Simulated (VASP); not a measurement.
# SbPt (Fm-3m) in VASP: relaxation of cell and atoms with PBE

Aim: the relaxation of cell and atoms of SbPt with PBE.

Everything below comes from runs of VASP 6.6.1. Logs are shortened: lines on timing, memory, paths and dates and some standing lists are left out, and cuts for length are marked.

### Step 1. The cell of the first run

It takes space group Fm-3m (No. 225, cubic). The conventional cell has a = 5.801 Å, b = 5.801 Å, c = 5.801 Å, α = 90.00°, β = 90.00°, γ = 90.00°. Pt (site symmetry m-3m) has 6 Sb at 2.90 Å within 3.8 Å. Within 3.8 Å of Sb (site symmetry m-3m) lie 6 Pt at 2.90 Å.

### Step 2. Relaxation of cell and atoms, PBE

Input file INCAR:

```
SYSTEM = SbPt
PREC = Accurate
ENCUT = 500
EDIFF = 1E-7
ISMEAR = -1
SIGMA = 0.1
LREAL = .FALSE.
LASPH = .TRUE.
NELM = 120
ALGO = Normal
ISIF = 3
LWAVE = .FALSE.
LCHARG = .FALSE.
GGA = PE
IBRION = 2
NSW = 60
EDIFFG = -0.01
GGA_COMPAT = .FALSE.
NELMIN = 4
```

Input file KPOINTS:

```
regular mesh
0
G
  5 5 5
  0 0 0
```

Input file POSCAR:

```
SbPt
1.0
    0.0000000000      2.9005740000      2.9005740000
    2.9005740000      0.0000000000      2.9005740000
    2.9005740000      2.9005740000      0.0000000000
Pt Sb
1 1
Direct
    0.0000000000      0.0000000000      0.0000000000
    0.5000000000      0.5000000000      0.5000000000
```

Potentials or basis: VASP PAW PBE potentials, release 64 (Pt, Sb).

Run with:

```console
$ cat potpaw_PBE.64/Pt/POTCAR potpaw_PBE.64/Sb/POTCAR > POTCAR
$ mpirun -np 1 vasp_std > vasp.out
```

OUTCAR:

```text
SYSTEM = SbPt
   PREC = Accurate
   ENCUT = 500
   EDIFF = 1E-7
   ISMEAR = -1
   LREAL = .FALSE.
   LASPH = .TRUE.
   NELM = 120
   ISIF = 3
   GGA = PE
   IBRION = 2
   NSW = 60
   EDIFFG = -0.01
   NELMIN = 4

 ion  position               nearest neighbor table
   1  0.000  0.000  0.000-   2 2.90   2 2.90   2 2.90   2 2.90   2 2.90   2 2.90
   2  0.500  0.500  0.500-   1 2.90   1 2.90   1 2.90   1 2.90   1 2.90   1 2.90

  LATTYP: Found a face centered cubic cell.
 ALAT       =     5.8011480000

  Lattice vectors:

 A1 = (   0.0000000000,   2.9005740000,   2.9005740000)
 A2 = (   2.9005740000,   0.0000000000,   2.9005740000)
 A3 = (   2.9005740000,   2.9005740000,   0.0000000000)

Analysis of symmetry for initial positions (statically):
=====================================================================
 Subroutine PRICEL returns:
 Original cell was already a primitive cell.

 Routine SETGRP: Setting up the symmetry group for a
 face centered cubic supercell.

 Subroutine GETGRP returns: Found 48 space group operations
 (whereof 48 operations were pure point group operations)
 out of a pool of 48 trial point group operations.

The static configuration has the point symmetry O_h .

Analysis of symmetry for dynamics (positions and initial velocities):
=====================================================================
 Subroutine PRICEL returns:
 Original cell was already a primitive cell.

 Routine SETGRP: Setting up the symmetry group for a
 face centered cubic supercell.

 Subroutine GETGRP returns: Found 48 space group operations
 (whereof 48 operations were pure point group operations)
 out of a pool of 48 trial point group operations.

The dynamic configuration has the point symmetry O_h .

 Subroutine INISYM returns: Found 48 space group operations
 (whereof 48 operations are pure point group operations),
 and found     1 'primitive' translations

----------------------------------------------------------------------------------------

                                     Primitive cell

  volume of cell :      48.8070

  direct lattice vectors                    reciprocal lattice vectors
     0.000000000  2.900574000  2.900574000    -0.172379674  0.172379674  0.172379674
     2.900574000  0.000000000  2.900574000     0.172379674 -0.172379674  0.172379674
     2.900574000  2.900574000  0.000000000     0.172379674  0.172379674 -0.172379674

  length of vectors
     4.102031089  4.102031089  4.102031089     0.298570353  0.298570353  0.298570353

  position of ions in fractional coordinates (direct lattice)
     0.000000000  0.000000000  0.000000000
     0.500000000  0.500000000  0.500000000

  ion indices of the primitive-cell ions
   primitive index   ion index
                 1           1
                 2           2

----------------------------------------------------------------------------------------

 KPOINTS: regular mesh

Automatic generation of k-mesh.
 Grid dimensions read from file:
 generate k-points for:    5    5    5

 Generating k-lattice:

  Cartesian coordinates                     Fractional coordinates (reciprocal lattice)
    -0.034475935  0.034475935  0.034475935     0.200000000  0.000000000  0.000000000
     0.034475935 -0.034475935  0.034475935     0.000000000  0.200000000  0.000000000
     0.034475935  0.034475935 -0.034475935     0.000000000  0.000000000  0.200000000

  Length of vectors
     0.059714071  0.059714071  0.059714071

  Shift w.r.t. Gamma in fractional coordinates (k-lattice)
     0.000000000  0.000000000  0.000000000

 Subroutine IBZKPT returns following result:
 ===========================================

 Found     10 irreducible k-points:

 Following reciprocal coordinates:
            Coordinates               Weight
  0.000000  0.000000  0.000000      1.000000
  0.200000  0.000000  0.000000      8.000000
  0.400000  0.000000  0.000000      8.000000
  0.200000  0.200000  0.000000      6.000000
  0.400000  0.200000  0.000000     24.000000
 -0.400000  0.200000  0.000000     24.000000
 -0.200000  0.200000  0.000000     12.000000
  0.400000  0.400000  0.000000      6.000000
 -0.400000  0.400000  0.000000     12.000000
 -0.400000  0.400000  0.200000     24.000000
   k-points           NKPTS =     10   k-points in BZ     NKDIM =     10   number of bands    NBANDS=     11
   number of dos      NEDOS =    301   number of ions     NIONS =      2
   total plane-waves  NPLWV =  27000
   dimension x,y,z NGX =    30 NGY =   30 NGZ =   30
   dimension x,y,z NGXF=    60 NGYF=   60 NGZF=   60
   ions per type =               1   1
   NGX,Y,Z   is equivalent  to a cutoff of  12.16, 12.16, 12.16 a.u.
   NGXF,Y,Z  is equivalent  to a cutoff of  24.32, 24.32, 24.32 a.u.
 SYSTEM =  SbPt
   PREC   = accura    normal or accurate (medium, high low for compatibility)
   ISTART =      0    job   : 0-new  1-cont  2-samecut
   ICHARG =      2    charge: 1-file 2-atom 10-const
   ISPIN  =      1    spin polarized calculation?
   LNONCOLLINEAR =      F non collinear calculations
   LSORBIT =      F    spin-orbit coupling
   LASPH  =      T    aspherical Exc in radial PAW
   ENCUT  =  500.0 eV  36.75 Ry    6.06 a.u.   7.48  7.48  7.48*2*pi/ulx,y,z
   NELM   =    120;   NELMIN=  4; NELMDL= -5     # of ELM steps
   EDIFF  = 0.1E-06   stopping-criterion for ELM
   LREAL  =      F    real-space projection
   EDIFFG = -.1E-01   stopping-criterion for IOM
   NSW    =     60    number of steps for IOM
   IBRION =      2    ionic relax: 0-MD 1-quasi-New 2-CG
   NFREE  =      1    steps in history (QN), initial steepest desc. (CG)
   ISIF   =      3    stress and relaxation
   ISYM   =      2    0-nonsym 1-usesym 2-fastsym
   POTIM  = 0.5000    time-step for ionic-motion
   TEBEG  =    0.0;   TEEND  =   0.0 temperature during run
   PSTRESS=    0.0 pullay stress
   NELECT =      15.0000    total number of electrons
   NUPDOWN=      -1.0000    fix difference up-down
   EMIN   =  10.00;   EMAX   =-10.00  energy-range for DOS
   EFERMI =   0.00;   METHOD = LEGACY
   ISMEAR =    -1;   SIGMA  =   0.10  broadening in eV -4-tet -1-fermi 0-gaus
   EFERMI_NEDOS =   21; number of points for ismear=-14 and -15
   IALGO  =     38    algorithm
   IMIX   =      4    mixing-type and parameters
     AMIX     =   0.40;   BMIX     =  1.00
     AMIX_MAG =   1.60;   BMIX_MAG =  1.00
  volume/ion in A,a.u.               =      24.40       164.68
  Fermi-wavevector in a.u.,A,eV,Ry     =   1.104786  2.087742 16.606605  1.220551
  Thomas-Fermi vector in A             =   2.241263
   LORBIT       =      0    0 simple, 1 ext, 2 COOP (PROOUT), +10 PAW based schemes
   GGA     = PE    functional components
   LHFCALC =     F    Hartree Fock is set to
   AEXX    =    0.0000 exact exchange contribution
   IVDW    =     0    specifies the selected vdW correction
   LEPSILON=     F    determine dielectric tensor
   LRPA    =     F    only Hartree local field effects (RPA)
 conjugate gradient relaxation of ions
 non-spin polarized calculation
  energy-cutoff  :      500.00
  volume of cell :       48.81
 maximum number of plane-waves:      1252
 NGX is ok and might be reduce to    30
   NGX = 15   NGY = 15   NGZ = 15

--------------------------------------- Ionic step        1  -------------------------------------------

 number of electron      14.9999999 magnetization

 Free energy of the ion-electron system (eV)
  ---------------------------------------------------
  ext. energy  EPLUGINS =         0.00000000
  ---------------------------------------------------
  free energy    TOTEN  =       -10.52445558 eV

  energy without entropy =      -10.46316023  energy(sigma->0) =      -10.49380790

------------------------ aborting loop because EDIFF is reached ----------------------------------------

  FORCE on cell =-STRESS in cart. coord.  units (eV):
  Direction    XX          YY          ZZ          XY          YZ          ZX
  --------------------------------------------------------------------------------------
  -------------------------------------------------------------------------------------
  Total       -3.5655377     -3.5655377     -3.5655377     -0.0000000     -0.0000000      0.0000000
  in kB     -117.0452432   -117.0452432   -117.0452432     -0.0000000     -0.0000000      0.0000000
  external PRESSURE =    -117.0452432 kB  Pullay stress =       0.0000000 kB

 VOLUME and BASIS-vectors are now :
 -----------------------------------------------------------------------------
  energy-cutoff  :      500.00
  volume of cell :       48.81
      direct lattice vectors                 reciprocal lattice vectors
     0.000000000  2.900574000  2.900574000    -0.172379674  0.172379674  0.172379674
     2.900574000  0.000000000  2.900574000     0.172379674 -0.172379674  0.172379674
     2.900574000  2.900574000  0.000000000     0.172379674  0.172379674 -0.172379674

 POSITION                                       TOTAL-FORCE (eV/Angst)
 -----------------------------------------------------------------------------------
      0.00000      0.00000      0.00000         0.000000      0.000000     -0.000000
      2.90057      2.90057      2.90057         0.000000     -0.000000      0.000000
 -----------------------------------------------------------------------------------
    total drift:                               -0.000000      0.000000      0.000000

  FREE ENERGIE OF THE ION-ELECTRON SYSTEM (eV)
  ---------------------------------------------------
  free  energy   TOTEN  =       -10.5244555799 eV

  energy  without entropy=      -10.4631602285  energy(sigma->0) =      -10.49380790

--------------------------------------- Ionic step        2  -------------------------------------------

 number of electron      14.9999999 magnetization

 E-fermi :  11.3910     XC(G=0): -11.9423

 val. band max:       11.1776337064   @ k =  -0.4000   0.4000   0.0000
 cond. band min:      11.4589858913   @ k =  -0.4000   0.4000   0.2000
 fundamental gap:      0.2813521849
 Fermi energy:        11.3909962635

 k-point     1 :       0.0000    0.0000    0.0000
  band No.  band energies     occupation
      1      -2.1589      2.00000
      2       7.2300      2.00000
      3       7.2300      2.00000
      4       7.2300      2.00000
      5       7.3998      2.00000
      6       7.3998      2.00000
      7      12.6008      0.00001
      8      12.6008      0.00001
      9      12.6008      0.00001
     10      17.4273      0.00000
     11      18.7308      0.00000

 k-point     2 :       0.2000    0.0000    0.0000
  band No.  band energies     occupation
      1      -1.4693      2.00000
      2       6.5226      2.00000
      3       6.6307      2.00000
      4       6.6307      2.00000
      5       7.5292      2.00000
      6       7.5292      2.00000
      7      10.2812      1.99997
      8      13.8611      0.00000
      9      13.8611      0.00000
     10      17.7626      0.00000
     11      20.3107      0.00000
[... 168 lines left out ...]
 POSITION                                       TOTAL-FORCE (eV/Angst)
 -----------------------------------------------------------------------------------
      0.00000      0.00000     -0.00000        -0.000000     -0.000000     -0.000000
      2.77022      2.77022      2.77022         0.000000      0.000000      0.000000
 -----------------------------------------------------------------------------------
    total drift:                               -0.000000      0.000000      0.000000

  FREE ENERGIE OF THE ION-ELECTRON SYSTEM (eV)
  ---------------------------------------------------
  free  energy   TOTEN  =       -10.8004651619 eV

  energy  without entropy=      -10.7495095258  energy(sigma->0) =      -10.77498734

--------------------------------------- Ionic step        4  -------------------------------------------

 number of electron      14.9999999 magnetization

 Free energy of the ion-electron system (eV)
  ---------------------------------------------------
  ext. energy  EPLUGINS =         0.00000000
  ---------------------------------------------------
  free energy    TOTEN  =       -10.80062448 eV

  energy without entropy =      -10.74983254  energy(sigma->0) =      -10.77522851

 E-fermi :   9.2706     XC(G=0): -11.2781

 val. band max:        9.1995006349   @ k =  -0.4000   0.4000   0.0000
 cond. band min:       9.2911629452   @ k =  -0.4000   0.4000   0.2000
 fundamental gap:      0.0916623104
 Fermi energy:         9.2705724051

 k-point     1 :       0.0000    0.0000    0.0000
  band No.  band energies     occupation
      1      -3.0664      2.00000
      2       5.8607      2.00000
      3       5.8607      2.00000
      4       5.8607      2.00000
      5       5.9226      2.00000
      6       5.9226      2.00000
      7      10.3575      0.00004
      8      10.3575      0.00004
      9      10.3575      0.00004
     10      13.7371      0.00000
     11      17.1206      0.00000

 k-point     2 :       0.2000    0.0000    0.0000
  band No.  band energies     occupation
      1      -2.4751      2.00000
      2       5.2123      2.00000
      3       5.2798      2.00000
      4       5.2798      2.00000
      5       6.0948      2.00000
      6       6.0948      2.00000
      7       8.1291      1.99998
      8      11.4284      0.00000
      9      11.4284      0.00000
     10      15.2714      0.00000
     11      17.0321      0.00000
[... 132 lines left out ...]
 POSITION                                       TOTAL-FORCE (eV/Angst)
 -----------------------------------------------------------------------------------
      2.76761     -0.00000      2.76761         0.000000      0.000000     -0.000000
      2.76761      2.76761      2.76761        -0.000000     -0.000000      0.000000
 -----------------------------------------------------------------------------------
    total drift:                               -0.000000      0.000000      0.000000

  FREE ENERGIE OF THE ION-ELECTRON SYSTEM (eV)
  ---------------------------------------------------
  free  energy   TOTEN  =       -10.8006244757 eV

  energy  without entropy=      -10.7498325374  energy(sigma->0) =      -10.77522851

 reached required accuracy - stopping structural energy minimisation
```

It took 41 s on 1 thread of Intel Xeon (Emerald Rapids), shared host; peak memory 0.18 GiB.

Results:

```
Free energy                           : -10.8006 eV
Relaxed volume                        : 21.20 Å³/atom
Relaxed cell                          : a = 3.914 Å, b = 3.914 Å, c = 3.914 Å, α = 60.00°, β = 60.00°, γ = 60.00°
Space group after relaxing (to 0.1 Å) : Fm-3m (No. 225)
Energy gained by relaxing             : 138.1 meV/atom
Ionic steps                           : 4
Pressure after relaxing               : 0.0 GPa
Band gap on the k mesh                : zero (an odd number of electrons rules out a gap without spin polarisation)
```

The path:
```csv
step,energy change (eV),largest force (eV/Å),pressure (GPa),volume (Å³)
1,0.0000,0.0000,-11.70,48.81
2,0.0350,0.0000,22.25,37.27
3,-0.2760,0.0000,-0.38,42.52
4,-0.2762,0.0000,-0.03,42.40
```

Final structure:
```
Pt Sb
1.0
     0.00000    2.76761    2.76761
     2.76761    0.00000    2.76761
     2.76761    2.76761    0.00000
Pt Sb
1 1
Direct
  0.00000 0.00000 0.00000
  0.50000 0.50000 0.50000
```

Levels at points of the mesh, in eV from the Fermi level:
| k point | band 4 | band 5 | band 6 | band 7 | band 8 | band 9 | band 10 | band 11 |
| --- | --- | --- | --- | --- | --- | --- | --- | --- |
| (0.00, 0.00, 0.00) | -3.41 | -3.35 | -3.35 | 1.09 | 1.09 | 1.09 | 4.47 | 7.85 |

Caveat: the k points lie up to 0.39 Å⁻¹ apart in the final cell, too coarse for converged energies and pressures of a metal; spin-orbit coupling is left out, which moves the levels of the heavy elements; an odd number of electrons without spin polarisation forces a metal; a magnetic or distorted state may lie lower.

The gap in the log of VASP goes by the Fermi energy; the results here count the filled bands.